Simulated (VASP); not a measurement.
Si: single point with LDA

Si:

```xyz
8
Lattice="3.8487 0.0000 0.0000 -1.9243 3.3331 0.0000 0.0000 0.0000 12.6402" Properties=species:S:1:pos:R:3 pbc="T T T"
Si    0.0000    0.0000    5.1413
Si    0.0000    0.0000   11.4614
Si    0.0000    0.0000    1.1788
Si    0.0000    0.0000    7.4989
Si    0.0000    2.2220    4.3498
Si    1.9243    1.1110   10.6699
Si    0.0000    2.2220    1.9703
Si    1.9243    1.1110    8.2903
```

This isn't the form of Si at room conditions, which is diamond.

```
Program                : VASP 6.6.1
Task                   : single point
Functional             : LDA
Potentials or basis    : VASP PAW LDA potentials, release 64 (Si)
Cutoff                 : 520 eV
k mesh                 : 12 × 12 × 4
Occupations            : gaussian, width 0.02 eV
Spin                   : no spin polarisation
Dipole correction      : no
Further INCAR settings : ALGO = Normal; EDIFF = 1e-07; NBANDS = 26
```

The pressure is -2.7 GPa, the largest force is 0.003 eV/Å and the band gap on the k mesh is 0.48 eV (least direct gap 1.14 eV).

Forces in eV/Å, atoms in the order of the input:
```
Si   0.000  0.000  0.003
Si   0.000  0.000  0.003
Si   0.000  0.000 -0.003
Si   0.000  0.000 -0.003
Si   0.000  0.000 -0.001
Si   0.000  0.000 -0.001
Si   0.000  0.000  0.001
Si   0.000  0.000  0.001
```

Levels at points of the mesh, in eV from the valence-band top:
```
           k point  band 12  band 13  band 14  band 15  band 16  band 17  band 18  band 19  band 20  band 21
(0.00, 0.00, 0.00)    -0.75    -0.75    -0.15     0.00     0.00     1.14     1.62     2.00     2.27     2.27
(0.50, 0.00, 0.00)    -2.29    -2.27    -2.20    -1.69    -1.29     0.48     0.66     0.99     1.35     1.48
(0.00, 0.00, 0.50)    -1.20    -0.30    -0.30    -0.30    -0.30     1.30     1.30     2.46     2.46     2.59
(0.50, 0.00, 0.50)    -2.75    -2.47    -2.47    -1.65    -1.65     0.67     0.67     1.84     1.84     2.09
```

Wall time 3 min on 1 thread of Intel(R) Xeon(R) Platinum 8488C (Sapphire Rapids) (shared host), peak memory 0.31 GiB.

A k mesh can miss the band edges.
